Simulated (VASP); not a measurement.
# Ge (Imma) in VASP: single point with PBEsol

Aim: the single point of Ge with PBEsol.

Program: VASP 6.6.1. These are calculated values, not measurements. Logs are shortened: lines on timing, memory, paths and dates and some standing lists are left out, and cuts for length are marked.

### 1 The cell of the first run

Symmetry: Imma, No. 74, orthorhombic system. Conventional cell: a = 4.012 Å, b = 4.053 Å, c = 5.655 Å, α = 90.00°, β = 90.00°, γ = 90.00°. Within 3.2 Å of Ge (site symmetry mm2) lie 4 Ge at 2.46 to 2.47 Å.

### 2 Single point, PBEsol

File INCAR:

```
SYSTEM = Ge
ALGO = Normal
EDIFF = 1E-6
ENCUT = 500
GGA = PS
GGA_COMPAT = .FALSE.
ISIF = 2
ISMEAR = 0
LASPH = .TRUE.
LCHARG = .FALSE.
LREAL = .FALSE.
LWAVE = .FALSE.
NBANDS = 21
NELM = 120
PREC = Accurate
SIGMA = 0.01
```

File KPOINTS:

```
k-points
0
G
  12 12 12
  0 0 0
```

File POSCAR:

```
Ge
1.0
    0.0146380339      2.8515858578      2.8273561693
    2.8515858578      0.0146380339      2.8273561693
    2.8662238916      2.8662238916     -0.0000000001
Ge
2
Direct
    0.0007090107      0.0007090107     -0.0007090107
    0.2492909893      0.2492909893      0.2507090107
```

Potentials or basis: VASP PAW PBE potentials, release 64 (Ge_d).

Run with:

```sh
> cat potpaw_PBE.64/Ge_d/POTCAR > POTCAR
> mpirun -np 1 vasp_std > vasp.out
```

OUTCAR:

```text
SYSTEM = Ge
   EDIFF = 1E-6
   ENCUT = 500
   GGA = PS
   ISIF = 2
   ISMEAR = 0
   LASPH = .TRUE.
   LREAL = .FALSE.
   NELM = 120
   PREC = Accurate

 ion  position               nearest neighbor table
   1  0.001  0.001  0.999-   2 2.46   2 2.46   2 2.47   2 2.47
   2  0.249  0.249  0.251-   1 2.46   1 2.46   1 2.47   1 2.47

  LATTYP: Found a body centered orthorhombic cell.
 ALAT       =     4.0120500883
 B/A-ratio  =     1.0103195651
 C/A-ratio  =     1.4094321392

  Lattice vectors:

 A1 = (   2.8515858577,   0.0146380338,  -2.8273561694)
 A2 = (  -2.8515858578,  -0.0146380339,  -2.8273561693)
 A3 = (   0.0146380339,   2.8515858578,   2.8273561693)

Analysis of symmetry for initial positions (statically):
=====================================================================
 Subroutine PRICEL returns:
 Original cell was already a primitive cell.

 Routine SETGRP: Setting up the symmetry group for a
 body centered orthorhombic supercell.

 Subroutine GETGRP returns: Found  8 space group operations
 (whereof  4 operations were pure point group operations)
 out of a pool of  8 trial point group operations.

The static configuration has the point symmetry C_2v.
 The point group associated with its full space group is D_2h.

Analysis of symmetry for dynamics (positions and initial velocities):
=====================================================================
 Subroutine PRICEL returns:
 Original cell was already a primitive cell.

 Routine SETGRP: Setting up the symmetry group for a
 body centered orthorhombic supercell.

 Subroutine GETGRP returns: Found  8 space group operations
 (whereof  4 operations were pure point group operations)
 out of a pool of  8 trial point group operations.

The dynamic configuration has the point symmetry C_2v.
 The point group associated with its full space group is D_2h.

 Subroutine INISYM returns: Found  8 space group operations
 (whereof  4 operations are pure point group operations),
 and found     1 'primitive' translations

----------------------------------------------------------------------------------------

                                     Primitive cell

  volume of cell :      45.9803

  direct lattice vectors                    reciprocal lattice vectors
     0.014638034  2.851585858  2.827356169    -0.176245751  0.176245751  0.176843655
     2.851585858  0.014638034  2.827356169     0.176245751 -0.176245751  0.176843655
     2.866223892  2.866223892 -0.000000000     0.174445549  0.174445549 -0.176843655

  length of vectors
     4.015681646  4.015681646  4.053452700     0.305612186  0.305612186  0.303539417

  position of ions in fractional coordinates (direct lattice)
     0.000709011  0.000709011  0.999290989
     0.249290989  0.249290989  0.250709011

  ion indices of the primitive-cell ions
   primitive index   ion index
                 1           1
                 2           2

----------------------------------------------------------------------------------------

 KPOINTS: k-points

Automatic generation of k-mesh.
 Grid dimensions read from file:
 generate k-points for:   12   12   12

 Generating k-lattice:

  Cartesian coordinates                     Fractional coordinates (reciprocal lattice)
    -0.014687146  0.014687146  0.014736971     0.083333333 -0.000000000 -0.000000000
     0.014687146 -0.014687146  0.014736971    -0.000000000  0.083333333 -0.000000000
     0.014537129  0.014537129 -0.014736971    -0.000000000 -0.000000000  0.083333333

  Length of vectors
     0.025467682  0.025467682  0.025294951

  Shift w.r.t. Gamma in fractional coordinates (k-lattice)
     0.000000000  0.000000000  0.000000000

 Subroutine IBZKPT returns following result:
 ===========================================

 Found    280 irreducible k-points:

 Following reciprocal coordinates:
            Coordinates               Weight
  0.000000  0.000000  0.000000      1.000000
  0.083333 -0.000000 -0.000000      4.000000
  0.166667 -0.000000 -0.000000      4.000000
  0.250000  0.000000  0.000000      4.000000
  0.333333  0.000000 -0.000000      4.000000
  0.416667 -0.000000 -0.000000      4.000000
[... 16 lines left out ...]
  0.500000  0.166667 -0.000000      4.000000
 -0.416667  0.166667 -0.000000      4.000000
 [... further k-points ...]
   k-points           NKPTS =    280   k-points in BZ     NKDIM =    280   number of bands    NBANDS=     21
   number of dos      NEDOS =    301   number of ions     NIONS =      2
   total plane-waves  NPLWV =  27000
   dimension x,y,z NGX =    30 NGY =   30 NGZ =   30
   dimension x,y,z NGXF=    60 NGYF=   60 NGZF=   60
   ions per type =               2
   NGX,Y,Z   is equivalent  to a cutoff of  12.42, 12.42, 12.30 a.u.
   NGXF,Y,Z  is equivalent  to a cutoff of  24.84, 24.84, 24.61 a.u.
 SYSTEM =  Ge
   PREC   = accura    normal or accurate (medium, high low for compatibility)
   ISTART =      0    job   : 0-new  1-cont  2-samecut
   ICHARG =      2    charge: 1-file 2-atom 10-const
   ISPIN  =      1    spin polarized calculation?
   LNONCOLLINEAR =      F non collinear calculations
   LSORBIT =      F    spin-orbit coupling
   LASPH  =      T    aspherical Exc in radial PAW
   ENCUT  =  500.0 eV  36.75 Ry    6.06 a.u.   7.32  7.32  7.39*2*pi/ulx,y,z
   NELM   =    120;   NELMIN=  2; NELMDL= -5     # of ELM steps
   EDIFF  = 0.1E-05   stopping-criterion for ELM
   LREAL  =      F    real-space projection
   EDIFFG = 0.1E-04   stopping-criterion for IOM
   NSW    =      0    number of steps for IOM
   IBRION =     -1    ionic relax: 0-MD 1-quasi-New 2-CG
   NFREE  =      0    steps in history (QN), initial steepest desc. (CG)
   ISIF   =      2    stress and relaxation
   ISYM   =      2    0-nonsym 1-usesym 2-fastsym
   POTIM  = 0.5000    time-step for ionic-motion
   TEBEG  =    0.0;   TEEND  =   0.0 temperature during run
   PSTRESS=    0.0 pullay stress
   NELECT =      28.0000    total number of electrons
   NUPDOWN=      -1.0000    fix difference up-down
   EMIN   =  10.00;   EMAX   =-10.00  energy-range for DOS
   EFERMI =   0.00;   METHOD = LEGACY
   ISMEAR =     0;   SIGMA  =   0.01  broadening in eV -4-tet -1-fermi 0-gaus
   EFERMI_NEDOS =   21; number of points for ismear=-14 and -15
   IALGO  =     38    algorithm
   IMIX   =      4    mixing-type and parameters
     AMIX     =   0.40;   BMIX     =  1.00
     AMIX_MAG =   1.60;   BMIX_MAG =  1.00
  volume/ion in A,a.u.               =      22.99       155.15
  Fermi-wavevector in a.u.,A,eV,Ry     =   1.387619  2.622219 26.197827  1.925486
  Thomas-Fermi vector in A             =   2.511823
   LORBIT       =      0    0 simple, 1 ext, 2 COOP (PROOUT), +10 PAW based schemes
   GGA     = PS    functional components
   LHFCALC =     F    Hartree Fock is set to
   AEXX    =    0.0000 exact exchange contribution
   IVDW    =     0    specifies the selected vdW correction
   LEPSILON=     F    determine dielectric tensor
   LRPA    =     F    only Hartree local field effects (RPA)
 non-spin polarized calculation
 Gauss-broadening in eV      SIGMA  =   0.01
  energy-cutoff  :      500.00
  volume of cell :       45.98
 maximum number of plane-waves:      1199
 NGX is ok and might be reduce to    30

 number of electron      28.0000009 magnetization

 Free energy of the ion-electron system (eV)
  ---------------------------------------------------
  ext. energy  EPLUGINS =         0.00000000
  ---------------------------------------------------
  free energy    TOTEN  =        -9.87166407 eV

  energy without entropy =       -9.87165519  energy(sigma->0) =       -9.87165963

 E-fermi :   4.7308     XC(G=0): -10.0562

 val. band max:        4.6482133776   @ k =   0.0000   0.0000   0.0000
 cond. band min:       4.7333208009   @ k =   0.5000   0.0000   0.0000
 fundamental gap:      0.0851074233
 Fermi energy:         4.7307900864

 k-point     1 :       0.0000    0.0000    0.0000
  band No.  band energies     occupation
      1     -20.0316      2.00000
      2     -20.0299      2.00000
      3     -20.0242      2.00000
      4     -19.9934      2.00000
      5     -19.9928      2.00000
      6     -19.7949      2.00000
[... 13 lines left out ...]
     20      14.0677      0.00000
     21      14.2335      0.00000

 k-point     2 :       0.0833   -0.0000   -0.0000
  band No.  band energies     occupation
      1     -20.0345      2.00000
      2     -20.0296      2.00000
      3     -20.0287      2.00000
      4     -19.9874      2.00000
      5     -19.9873      2.00000
      6     -19.7998      2.00000
[... 13 lines left out ...]
     20      13.4718      0.00000
     21      13.6275      0.00000

 k-point     3 :       0.1667   -0.0000   -0.0000
  band No.  band energies     occupation
      1     -20.0414      2.00000
      2     -20.0364      2.00000
      3     -20.0262      2.00000
      4     -19.9761      2.00000
      5     -19.9759      2.00000
      6     -19.8083      2.00000
[... 13 lines left out ...]
     20      12.9064      0.00000
     21      13.0514      0.00000

 k-point     4 :       0.2500    0.0000    0.0000
  band No.  band energies     occupation
      1     -20.0473      2.00000
      2     -20.0425      2.00000
      3     -20.0213      2.00000
      4     -19.9652      2.00000
      5     -19.9649      2.00000
      6     -19.8156      2.00000
[... 13 lines left out ...]
     20      12.8934      0.00000
     21      13.0236      0.00000

 k-point     5 :       0.3333    0.0000   -0.0000
  band No.  band energies     occupation
      1     -20.0509      2.00000
      2     -20.0462      2.00000
      3     -20.0163      2.00000
      4     -19.9578      2.00000
      5     -19.9566      2.00000
      6     -19.8222      2.00000
[... 13 lines left out ...]
     20      13.5471      0.00000
     21      13.6530      0.00000
[... 382 lines left out ...]
     20      14.2828      0.00000
     21      14.8660      0.00000

 k-point    22 :       0.4167    0.1667   -0.0000
  band No.  band energies     occupation
      1     -20.0653      2.00000
      2     -20.0483      2.00000
      3     -20.0048      2.00000
      4     -19.9484      2.00000
      5     -19.9281      2.00000
      6     -19.8643      2.00000
[... 13 lines left out ...]
     20      14.7728      0.00000
     21      15.7464      0.00000

 k-point    23 :       0.5000    0.1667   -0.0000
  band No.  band energies     occupation
      1     -20.0689      2.00000
      2     -20.0518      2.00000
      3     -19.9943      2.00000
      4     -19.9398      2.00000
      5     -19.9309      2.00000
      6     -19.8579      2.00000
[... 13 lines left out ...]
     20      15.5426      0.00000
     21      15.8020      0.00000

 k-point    24 :      -0.4167    0.1667   -0.0000
  band No.  band energies     occupation
      1     -20.0689      2.00000
      2     -20.0544      2.00000
      3     -19.9892      2.00000
      4     -19.9394      2.00000
      5     -19.9334      2.00000
      6     -19.8443      2.00000
[... 13 lines left out ...]
     20      14.2483      0.00000
     21      14.9263      0.00000

 [... further k-points ...]

------------------------ aborting loop because EDIFF is reached ----------------------------------------

  FORCE on cell =-STRESS in cart. coord.  units (eV):
  Direction    XX          YY          ZZ          XY          YZ          ZX
  --------------------------------------------------------------------------------------
  -------------------------------------------------------------------------------------
  Total       -0.3048339     -0.3048339     -0.1397385     -0.1675678      0.0000000      0.0000000
  in kB      -10.6218930    -10.6218930     -4.8691658     -5.8388745      0.0000000      0.0000000
  external PRESSURE =      -8.7043172 kB  Pullay stress =       0.0000000 kB

 VOLUME and BASIS-vectors are now :
 -----------------------------------------------------------------------------
  energy-cutoff  :      500.00
  volume of cell :       45.98
      direct lattice vectors                 reciprocal lattice vectors
     0.014638034  2.851585858  2.827356169    -0.176245751  0.176245751  0.176843655
     2.851585858  0.014638034  2.827356169     0.176245751 -0.176245751  0.176843655
     2.866223892  2.866223892 -0.000000000     0.174445549  0.174445549 -0.176843655

 POSITION                                       TOTAL-FORCE (eV/Angst)
 -----------------------------------------------------------------------------------
      2.86622      2.86622      0.00401        -0.000000     -0.000000     -0.001004
      1.43311      1.43311      1.40967         0.000000      0.000000      0.001004
 -----------------------------------------------------------------------------------
    total drift:                                0.000000      0.000000      0.000000

  FREE ENERGIE OF THE ION-ELECTRON SYSTEM (eV)
  ---------------------------------------------------
  free  energy   TOTEN  =        -9.8716640747 eV

  energy  without entropy=       -9.8716551881  energy(sigma->0) =       -9.87165963
```

It took 3 min on 1 thread of Intel Xeon 8481C, shared host; peak memory 0.32 GiB.

What came out:

```yaml
Free_energy: -9.8717 eV
Pressure: -0.9 GPa
Band_gap_on_the_k_mesh: zero (filled and empty bands touch)
```

Levels at points of the mesh, in eV from the Fermi level:
```
           k point  band 11  band 12  band 13  band 14  band 15  band 16  band 17  band 18
(0.00, 0.00, 0.00)   -12.70    -0.17    -0.08     0.00     0.02     2.47     2.48     2.57
(0.50, 0.00, 0.00)   -10.61    -7.57    -1.48    -1.38     0.00     3.62     3.71     6.91
(0.50, 0.50, 0.00)    -8.86    -8.81    -3.15    -3.03     0.54     0.70     9.32     9.38
(0.00, 0.00, 0.50)   -10.66    -7.58    -1.40    -1.35     0.11     3.70     3.72     6.97
(0.50, 0.00, 0.50)    -8.87    -8.87    -3.03    -3.03     0.69     0.69     9.33     9.33
```

Caveat: semilocal functionals underestimate gaps, and a narrow one can read as zero; the PAW data sets were made with another functional, which shifts forces and pressure a little.

The gap in the log of VASP goes by the Fermi energy; the results here count the filled bands.